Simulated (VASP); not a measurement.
# As3Pb (Pm-3m) in VASP: single point with PBE

Aim: the single point of As3Pb with PBE.

Program: VASP 6.6.1. These are calculated values, not measurements. Logs are shortened: lines on timing, memory, paths and dates and some standing lists are left out, and cuts for length are marked.

## Step 1: The cell of the first run

The structure is cubic, space group Pm-3m (No. 221). The conventional cell has a = 5.504 Å, b = 5.504 Å, c = 5.504 Å, α = 90.00°, β = 90.00°, γ = 90.00°. Within 3.6 Å of As (site symmetry 4/mmm) lie 2 Pb at 2.75 Å. Pb (site symmetry m-3m) has 6 As at 2.75 Å within 3.6 Å.

The cell was generated, and may not be a known phase.

## Step 2: Single point, PBE

Input file INCAR:

```
SYSTEM = As3Pb
PREC = Accurate ; ENCUT = 500
EDIFF = 1E-6 ; ISMEAR = 0
SIGMA = 0.1 ; LREAL = .False.
LASPH = .True. ; NELM = 120
ALGO = Normal ; ISIF = 2
LWAVE = .False. ; LCHARG = .False.
GGA = PE ; NBANDS = 22
GGA_COMPAT = .False.
```

Input file KPOINTS:

```
regular mesh
0
Gamma
  4 4 4
  0 0 0
```

Input file POSCAR:

```
As3Pb
1.0
    5.5038375212      0.0000000000      0.0000000000
    0.0000000000      5.5038375212      0.0000000000
    0.0000000000      0.0000000000      5.5038375212
As Pb
3 1
Direct
    0.5000000000      0.0000000000      0.0000000000
    0.0000000000      0.5000000000      0.0000000000
    0.0000000000      0.0000000000      0.5000000000
    0.0000000000      0.0000000000      0.0000000000
```

Potentials or basis: VASP PAW PBE potentials, release 64 (As, Pb_d).

Command:

```
> cat potpaw_PBE.64/As/POTCAR potpaw_PBE.64/Pb_d/POTCAR > POTCAR
> mpirun -np 1 vasp_std > vasp.out
```

OUTCAR:

```text
SYSTEM = As3Pb
   PREC = Accurate
   ENCUT = 500
   EDIFF = 1E-6
   ISMEAR = 0
   LREAL = .False.
   LASPH = .True.
   NELM = 120
   ISIF = 2
   GGA = PE

 ion  position               nearest neighbor table
   1  0.500  0.000  0.000-   4 2.75   4 2.75
   2  0.000  0.500  0.000-   4 2.75   4 2.75
   3  0.000  0.000  0.500-   4 2.75   4 2.75
   4  0.000  0.000  0.000-   1 2.75   2 2.75   3 2.75   3 2.75   2 2.75   1 2.75

  LATTYP: Found a simple cubic cell.
 ALAT       =     5.5038375212

  Lattice vectors:

 A1 = (   5.5038375212,   0.0000000000,   0.0000000000)
 A2 = (   0.0000000000,   5.5038375212,   0.0000000000)
 A3 = (   0.0000000000,   0.0000000000,   5.5038375212)

Analysis of symmetry for initial positions (statically):
=====================================================================
 Subroutine PRICEL returns:
 Original cell was already a primitive cell.

 Routine SETGRP: Setting up the symmetry group for a
 simple cubic supercell.

 Subroutine GETGRP returns: Found 48 space group operations
 (whereof 48 operations were pure point group operations)
 out of a pool of 48 trial point group operations.

The static configuration has the point symmetry O_h .

Analysis of symmetry for dynamics (positions and initial velocities):
=====================================================================
 Subroutine PRICEL returns:
 Original cell was already a primitive cell.

 Routine SETGRP: Setting up the symmetry group for a
 simple cubic supercell.

 Subroutine GETGRP returns: Found 48 space group operations
 (whereof 48 operations were pure point group operations)
 out of a pool of 48 trial point group operations.

The dynamic configuration has the point symmetry O_h .

 Subroutine INISYM returns: Found 48 space group operations
 (whereof 48 operations are pure point group operations),
 and found     1 'primitive' translations

----------------------------------------------------------------------------------------

                                     Primitive cell

  volume of cell :     166.7235

  direct lattice vectors                    reciprocal lattice vectors
     5.503837521  0.000000000  0.000000000     0.181691410  0.000000000  0.000000000
     0.000000000  5.503837521  0.000000000     0.000000000  0.181691410  0.000000000
     0.000000000  0.000000000  5.503837521     0.000000000  0.000000000  0.181691410

  length of vectors
     5.503837521  5.503837521  5.503837521     0.181691410  0.181691410  0.181691410

[... 69 lines left out ...]
   EDIFF  = 0.1E-05   stopping-criterion for ELM
   LREAL  =      F    real-space projection
   EDIFFG = 0.1E-04   stopping-criterion for IOM
   NSW    =      0    number of steps for IOM
   IBRION =     -1    ionic relax: 0-MD 1-quasi-New 2-CG
   NFREE  =      0    steps in history (QN), initial steepest desc. (CG)
   ISIF   =      2    stress and relaxation
   ISYM   =      2    0-nonsym 1-usesym 2-fastsym
   POTIM  = 0.5000    time-step for ionic-motion
   TEBEG  =    0.0;   TEEND  =   0.0 temperature during run
   PSTRESS=    0.0 pullay stress
   NELECT =      29.0000    total number of electrons
   NUPDOWN=      -1.0000    fix difference up-down
   EMIN   =  10.00;   EMAX   =-10.00  energy-range for DOS
   EFERMI =   0.00;   METHOD = LEGACY
   ISMEAR =     0;   SIGMA  =   0.10  broadening in eV -4-tet -1-fermi 0-gaus
   EFERMI_NEDOS =   21; number of points for ismear=-14 and -15
   IALGO  =     38    algorithm
   IMIX   =      4    mixing-type and parameters
     AMIX     =   0.40;   BMIX     =  1.00
     AMIX_MAG =   1.60;   BMIX_MAG =  1.00
  volume/ion in A,a.u.               =      41.68       281.28
  Fermi-wavevector in a.u.,A,eV,Ry     =   0.913851  1.726927 11.362538  0.835123
  Thomas-Fermi vector in A             =   2.038410
   LORBIT       =      0    0 simple, 1 ext, 2 COOP (PROOUT), +10 PAW based schemes
   GGA     = PE    functional components
   LHFCALC =     F    Hartree Fock is set to
   AEXX    =    0.0000 exact exchange contribution
   IVDW    =     0    specifies the selected vdW correction
   LEPSILON=     F    determine dielectric tensor
   LRPA    =     F    only Hartree local field effects (RPA)
 non-spin polarized calculation
 Gauss-broadening in eV      SIGMA  =   0.10
  energy-cutoff  :      500.00
  volume of cell :      166.72
 maximum number of plane-waves:      4260
   NGX = 21   NGY = 21   NGZ = 21

 number of electron      28.9999988 magnetization

 Free energy of the ion-electron system (eV)
  ---------------------------------------------------
  ext. energy  EPLUGINS =         0.00000000
  ---------------------------------------------------
  free energy    TOTEN  =       -12.04794200 eV

  energy without entropy =      -12.01414039  energy(sigma->0) =      -12.03104119

 E-fermi :   0.7435     XC(G=0):  -7.2406

 val. band max:        0.6940302815   @ k =   0.2500   0.2500   0.0000
 cond. band min:       0.7946368113   @ k =   0.2500   0.2500   0.0000
 fundamental gap:      0.1006065298
 Fermi energy:         0.7435314407

 k-point     1 :       0.0000    0.0000    0.0000
  band No.  band energies     occupation
      1     -16.2836      2.00000
      2     -16.2836      2.00000
      3     -16.0569      2.00000
      4     -16.0569      2.00000
      5     -16.0569      2.00000
      6     -11.4243      2.00000
[... 239 lines left out ...]
     21       4.3122      0.00000
     22       5.2417      0.00000

------------------------ aborting loop because EDIFF is reached ----------------------------------------

  FORCE on cell =-STRESS in cart. coord.  units (eV):
  Direction    XX          YY          ZZ          XY          YZ          ZX
  --------------------------------------------------------------------------------------
  -------------------------------------------------------------------------------------
  Total        0.3204260      0.3204260      0.3204260      0.0000000      0.0000000     -0.0000000
  in kB        3.0792255      3.0792255      3.0792255      0.0000000      0.0000000     -0.0000000
  external PRESSURE =       3.0792255 kB  Pullay stress =       0.0000000 kB

 VOLUME and BASIS-vectors are now :
 -----------------------------------------------------------------------------
  energy-cutoff  :      500.00
  volume of cell :      166.72
      direct lattice vectors                 reciprocal lattice vectors
     5.503837521  0.000000000  0.000000000     0.181691410  0.000000000  0.000000000
     0.000000000  5.503837521  0.000000000     0.000000000  0.181691410  0.000000000
     0.000000000  0.000000000  5.503837521     0.000000000  0.000000000  0.181691410

 POSITION                                       TOTAL-FORCE (eV/Angst)
 -----------------------------------------------------------------------------------
      2.75192      0.00000      0.00000         0.000000      0.000000      0.000000
      0.00000      2.75192      0.00000         0.000000      0.000000      0.000000
      0.00000      0.00000      2.75192         0.000000      0.000000      0.000000
      0.00000      0.00000      0.00000         0.000000      0.000000      0.000000
 -----------------------------------------------------------------------------------
    total drift:                               -0.000000     -0.000000     -0.000000

  FREE ENERGIE OF THE ION-ELECTRON SYSTEM (eV)
  ---------------------------------------------------
  free  energy   TOTEN  =       -12.0479420016 eV

  energy  without entropy=      -12.0141403869  energy(sigma->0) =      -12.03104119
```

stdout:

```text
POSCAR found type information on POSCAR AsPb
 POSCAR found :  2 types and       4 ions
 scaLAPACK will be used
 LDA part: xc-table for (Slater+PW92), standard interpolation
 POSCAR, INCAR and KPOINTS ok, starting setup
 FFT: planning ... GRIDC
 FFT: planning ... GRID_SOFT
 FFT: planning ... GRID
 WAVECAR not read
 entering main loop
```

Run time: 20 s. Hardware: 1 thread of Intel Xeon 8481C, shared host; peak memory 0.25 GiB.

Results:

```yaml
Free_energy: -12.0479 eV
Pressure: 0.3 GPa
Band_gap_on_the_k_mesh: zero (an odd number of electrons rules out a gap without spin polarisation)
```

Levels at points of the mesh, in eV from the Fermi level:
| k point | band 12 | band 13 | band 14 | band 15 | band 16 | band 17 | band 18 | band 19 |
| --- | --- | --- | --- | --- | --- | --- | --- | --- |
| (0.00, 0.00, 0.00) | -3.96 | 0.11 | 0.11 | 0.11 | 0.29 | 0.29 | 0.29 | 4.24 |
| (0.50, 0.00, 0.00) | -1.21 | -0.44 | -0.44 | -0.22 | 0.24 | 0.24 | 1.49 | 3.58 |
| (0.50, 0.50, 0.00) | -0.76 | -0.76 | -0.39 | -0.39 | 0.40 | 1.26 | 2.53 | 3.20 |
| (0.50, 0.50, 0.50) | -1.77 | 0.43 | 0.43 | 1.28 | 1.28 | 1.28 | 2.48 | 2.48 |

Caveat: spin-orbit coupling is left out, which moves the levels of the heavy elements; an odd number of electrons without spin polarisation forces a metal; a magnetic or distorted state may lie lower.

The gap in the log of VASP goes by the Fermi energy; the results here count the filled bands.